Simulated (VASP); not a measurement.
Here is a VASP 6.6.1 calculation.

Contents of INCAR:

```
ALGO = Normal ; EDIFF = 1E-6
EDIFFG = -0.01 ; ENCUT = 600
GGA = PS ; IBRION = 2
ISIF = 4 ; ISMEAR = 0
LASPH = T ; LCHARG = F
LREAL = F ; LWAVE = F
NELM = 100 ; NSW = 50
PREC = Accurate ; SIGMA = 0.02
```

The input KPOINTS:

```
k-points
0
Gamma
  6 6 6
```

File POSCAR:

```
C3N4
1.0
    2.4014801737      1.3864952248      3.5338496236
   -2.4014801737      1.3864952248      3.5338496236
    0.0000000000     -2.7729904495      3.5338496236
C N
3 4
Direct
    0.4902803346      0.4902803346      0.0188847455
    0.4902803346      0.0188847455      0.4902803346
    0.0188847455      0.4902803346      0.4902803346
    0.6603705134      0.1697061268      0.1697061268
    0.1697061268      0.1697061268      0.6603705134
    0.6657708185      0.6657708185      0.6657708185
    0.1697061268      0.6603705134      0.1697061268
```

Potentials or basis: VASP PAW PBE potentials, release 64 (C, N).

Launch:

```console
$ cat potpaw_PBE.64/C/POTCAR potpaw_PBE.64/N/POTCAR > POTCAR
$ mpirun -np 1 vasp_std > vasp.out
```

Question: What does it give for the band gap on the k mesh?

Answer: 1.29 eV.

Final structure:
```
CELL_PARAMETERS angstrom
2.38083 1.37457 3.59542
-2.38083 1.37457 3.59542
0.00000 -2.74915 3.59542
ATOMIC_POSITIONS crystal
C 0.49037 0.49037 0.01870
C 0.49037 0.01870 0.49037
C 0.01870 0.49037 0.49037
N 0.66041 0.16967 0.16967
N 0.16967 0.16967 0.66041
N 0.66581 0.66581 0.66581
N 0.16967 0.66041 0.16967
```

 A k mesh can miss the band edges.

Run time: the PBEsol cell relaxation behind this (7 atoms in its input) took 2.1 min (wall time) on one MPI rank of AMD EPYC 9R45 (Zen 5). The host was shared with other jobs.
